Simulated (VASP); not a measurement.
Input of a VASP 6.6.1 run:

File INCAR:

```
SYSTEM = Hf8HO16
  ALGO = Normal
  EDIFF = 1E-6
  ENCUT = 520
  GGA = PE
  GGA_COMPAT = .False.
  ISIF = 2
  ISMEAR = -1
  ISPIN = 2
  LASPH = .True.
  LCHARG = .True.
  LELF = .True.
  LMAXMIX = 4
  LORBIT = 11
  LREAL = .False.
  LVHAR = .True.
  LWAVE = .False.
  MAGMOM = 0.02 0.04 0.01 0.08 0.06 0 0.06 0.02 0 0 0 0.01 0 0 0.03 0.01 0 0 0.02 0 0 0 0 0 0
  NBANDS = 110
  NELM = 200
  NUPDOWN = 1.0
  PREC = Accurate
  SIGMA = 0.01
```

Contents of KPOINTS:

```
k-points
0
Gamma
  1 1 1
  0 0 0
```

The input POSCAR:

```
Hf8HO16
1.0
   -0.8929106187      5.2124939765      5.2775973300
    4.2687115496      0.0000000000      5.2725637241
    5.1616221682      5.2124939765     -0.0050336059
Hf O H
8 16 1
Direct
    0.4346299499      0.2670776210      0.0221849447
    0.9383894295      0.7637175498      0.5141811721
   -0.0018655500      0.7852109273      0.9487406139
    0.5017397113      0.2642560694      0.4623082412
    0.0599508397      0.2331285681      0.4939330897
    0.5494234896      0.7412859398      0.9831967895
    0.4659014441      0.7345985455      0.5787064842
    0.9804589934      0.2173352893      0.0640696479
    0.1302978309      0.8429144429      0.6124425059
    0.6189846775      0.3538716637      0.1194116016
    0.0950570508      0.4200747920      0.1406131176
    0.6006865698      0.9087455876      0.6504776295
    0.3519813668      0.6625574011      0.9046387935
    0.8538667053      0.1586004192      0.4039466837
    0.3989811264      0.0768259018      0.3512764019
    0.8852665411      0.5842114091      0.8723098358
    0.2953151344      0.0248870269      0.0533421243
    0.7944532396      0.5376487098      0.5417424763
    0.0200933028      0.1305713649      0.8149872011
    0.5663425042      0.6186119615      0.3074297214
    0.1963116695      0.4746787893      0.4542462337
    0.6873637670      0.9731284338      0.9571931274
    0.4433433736      0.3855365689      0.7033324809
    0.9431203893      0.8818832200      0.2018222150
    0.7120712870      0.5414147010      0.3220270120
```

Potentials or basis: VASP PAW PBE potentials, release 64 (Hf_pv, O, H).

Command:

```sh
$ cat potpaw_PBE.64/Hf_pv/POTCAR potpaw_PBE.64/O/POTCAR potpaw_PBE.64/H/POTCAR > POTCAR
$ mpirun -np 1 vasp_gam > vasp.out
```

(1) Estimate the pressure.

(2) Estimate the largest force.

Results:

(1) -1.5 GPa.

(2) 0.602 eV/Å.

Caveat: the k points lie up to 1.11 Å⁻¹ apart, too coarse for converged energies, forces and pressures; the total moment is fixed, so each spin has its own Fermi level and the state may be an excited one.

The PBE single point behind this (25 atoms in its input) took 2.7 min (wall time) on one MPI rank of Intel Xeon 8481C. The host was shared, so the time is rough.
